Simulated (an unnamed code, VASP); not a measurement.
# One calculation of BeS, two programs

Contents of POSCAR:

```
BeS
1.0
   -0.0657638974      2.4415715199      2.4415715199
    2.4415715199     -0.0657638974      2.4415715199
    2.4415715199      2.4415715199     -0.0657638974
Be S
1 1
Direct
   -0.0011243167     -0.0011243167     -0.0011243167
    0.2511243167      0.2511243167      0.2511243167
```

Contents of INCAR.step1:

```
PREC = Accurate
ENCUT = 520
ISMEAR = 0
SIGMA = 0.01
LREAL = F
LASPH = T
NELM = 60
NBANDS = 11
GGA = PE
ALGO = Normal
EDIFF = 1E-4
LWAVE = T
LCHARG = F
```

INCAR.step2

```
PREC = Accurate
ENCUT = 520
EDIFF = 1E-6
ISMEAR = 0
SIGMA = 0.01
LREAL = F
LASPH = T
NELM = 60
ALGO = Normal
ISIF = 2
LWAVE = F
LCHARG = F
METAGGA = R2SCAN
LMIXTAU = T
NBANDS = 11
ISTART = 1
```

KPOINTS

```
regular mesh
0
Gamma
  10 10 10
```

Input for the unnamed code:

```yaml
crystal:
  lattice:
    - [-0.0657638974, 2.4415715199, 2.4415715199]
    - [2.4415715199, -0.0657638974, 2.4415715199]
    - [2.4415715199, 2.4415715199, -0.0657638974]
  atoms:
    - { symbol: Be, position: [-0.0011243167, -0.0011243167, -0.0011243167] }
    - { symbol: S, position: [0.2511243167, 0.2511243167, 0.2511243167] }
kpoints:
  mp_grid: { grid: [10, 10, 10] }
  band_path:
    path:
      - [0.0, 0.0, 0.0]
      - [-0.5, -0.5, 0.0]
      - [-0.375, -0.375, 0.25]
      - [-0.375, 0.0, 0.375]
      - [0.0, 0.0, 0.5]
      - [-0.5, -0.25, 0.25]
      - [-0.0375, 0.0, 0.0375]
      - [0.0, 0.5, 0.5]
    npoints: 1
hamiltonian:
  xc: r2scan
scf:
  occupations: { method: fixed }
  n_extra_bands: 4
output:
  forces: true
  stress: true
  eigenvalues: true
```

Change from the starting cell: epitaxial_111 strain +3.0%.

Alike in both runs: task single point; functional r2SCAN; k mesh 10 × 10 × 10; no spin polarisation.

```csv
,VASP,unnamed code
version,VASP 6.6.1,unnamed code
potentials or method,"VASP PAW PBE potentials, release 64 (Be, S)","plane waves, PAW"
plane-wave cutoff (eV),520,500
occupations,"gaussian, width 0.01 eV",fixed
valence electrons in the cell,8,8
```

The unnamed code gave:

| Property | Result |
| --- | --- |
| gap on the k mesh at the Fermi level (eV) | 3.51 |
| pressure (GPa) | -4.2 |
| traceless stress, the component that is largest in VASP (GPa) | 2.11 |

Problem. Which values does VASP return?

Solution. gap on the k mesh at the Fermi level (eV): 3.52; pressure (GPa): -4.0; traceless stress, the component that is largest in VASP (GPa): 2.10.

VASP's potentials were made for PBE, not for r2SCAN.

Run times:

|  | unnamed code | VASP |
| --- | --- | --- |
| wall time | 3.1 s | not given |
| run on | 2 threads | 1 core |
| processor | AMD EPYC 7R13 (Zen 3) | Intel Xeon 6975P-C |
| launch command | `dft run input.yaml --threads 2 --pin off --max-ram 29491MiB --backend cpu --events-out ev --progress --plain --runs-dir out` | `mpirun -np 1 vasp_std > vasp.out` |

Each time is that of a single run on a host shared with other jobs, which can slow it. A run may also have computed things that aren't shown. The unnamed code was a development build. These times show the scale of the cost.
